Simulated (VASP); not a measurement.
Wanted: the native input for a VASP 6.6.1 run.

```yaml
Task: single point
Functional: PBE
Dispersion: D3(BJ)
Potentials_or_basis: VASP PAW PBE potentials, release 64 (Si, Co)
Cutoff: 520 eV
k_mesh: 3 × 3 × 1
Occupations: gaussian, width 0.1 eV
Spin: no spin polarisation
Dipole_correction: yes
Further_INCAR_settings: LREAL = Auto; ALGO = Normal; EDIFF = 1e-06; NBANDS = 86
```

The structure of CoSi2 lies in POSCAR:

```
CoSi2
1.0
    7.5013146777      0.0000000000      0.0000000000
   -3.7506573389      6.4963290727      0.0000000000
    0.0000000000      0.0000000000     20.5935983401
Si Co
16 8
Direct
    0.5000000000      0.5000000000      0.3884702356
    0.5000000000      0.0000000000      0.3884702356
    0.0000000000      0.5000000000      0.3884702356
    0.0000000000      0.0000000000      0.3884702356
    0.6666666667      0.3333333333      0.4628234119
    0.6666666667      0.8333333333      0.4628234119
    0.1666666667      0.3333333333      0.4628234119
    0.1666666667      0.8333333333      0.4628234119
    0.8333333333      0.6666666667      0.5355749522
    0.8333333333      0.1666666667      0.5355749522
    0.3333333333      0.6666666667      0.5355749522
    0.3333333333      0.1666666667      0.5355749522
    0.0000000000      0.5000000000      0.6100581941
    0.0000000000      0.0000000000      0.6100581941
    0.5000000000      0.5000000000      0.6100581941
    0.5000000000      0.0000000000      0.6100581941
    0.3333333333      0.1666666667      0.4256468238
    0.3333333333      0.6666666667      0.4256468238
    0.8333333333      0.1666666667      0.4256468238
    0.8333333333      0.6666666667      0.4256468238
    0.6666666667      0.3333333333      0.5759633351
    0.6666666667      0.8333333333      0.5759633351
    0.1666666667      0.3333333333      0.5759633351
    0.1666666667      0.8333333333      0.5759633351
```

The input as run:

INCAR

```
SYSTEM = CoSi2
PREC = Accurate
ENCUT = 520
EDIFF = 1E-6
ISMEAR = 0
SIGMA = 0.1
LREAL = Auto
LASPH = .TRUE.
NELM = 80
ALGO = Normal
ISIF = 2
LWAVE = .FALSE.
LCHARG = .FALSE.
LDIPOL = .TRUE.
IDIPOL = 3
DIPOL = 0.5 0.5 0.500
GGA = PE
IVDW = 12
NBANDS = 86
```

KPOINTS

```
regular mesh
0
G
  3 3 1
  0 0 0
```

Potentials or basis: VASP PAW PBE potentials, release 64 (Si, Co).

Run with:

```bash
$ cat potpaw_PBE.64/Si/POTCAR potpaw_PBE.64/Co/POTCAR > POTCAR
$ mpirun -np 1 vasp_std > vasp.out
```

Results of the run:

- Largest force: 0.679 eV/Å
- Dispersion energy per atom: -0.298 eV

Caveat: the run has no spin polarisation.

Wall time 8.3 min on 1 thread of Intel(R) Xeon(R) 6975P-C (Granite Rapids) (shared host), peak memory 0.96 GiB.
